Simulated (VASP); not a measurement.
**Zr: single point with BLYP**

The system is Zr.

```xyz
2
Lattice="3.2691 0.0000 0.0000 -1.6346 2.8312 0.0000 0.0000 0.0000 5.2207" Properties=species:S:1:pos:R:3 pbc="T T T"
Zr    0.0000    1.8874    1.3052
Zr    1.6346    0.9437    3.9155
```

```
Program                : VASP 6.6.1
Task                   : single point
Functional             : BLYP
Potentials or basis    : VASP PAW PBE potentials, release 64 (Zr_sv)
Cutoff                 : 520 eV
k mesh                 : 11 × 11 × 6
Occupations            : fermi-dirac, width 0.05 eV
Spin                   : non-collinear spin, typed start, spin-orbit coupling
Starting moments       : [[0.0, 0.0, 1.0], [0.0, 0.0, 1.0]] μB
Dipole correction      : no
Further INCAR settings : ALGO = Normal; EDIFF = 1e-07; NBANDS = 36
```

```json
{"Pressure": "0.1 GPa", "Net moment": "0.00 μB per cell", "Valence electrons inside the program's atomic spheres": "Zr 9.83"}
```

Moments on the atoms (μB; x, y, z):
```
Zr  0.00 0.00 0.00
Zr  0.00 0.00 0.00
```

Wall time 3.4 min on 1 thread of Intel(R) Xeon(R) Platinum 8488C (Sapphire Rapids), with other jobs on the host, peak memory 0.36 GiB.

Caveat: the PAW data sets were made with another functional, which shifts forces and pressure a little.
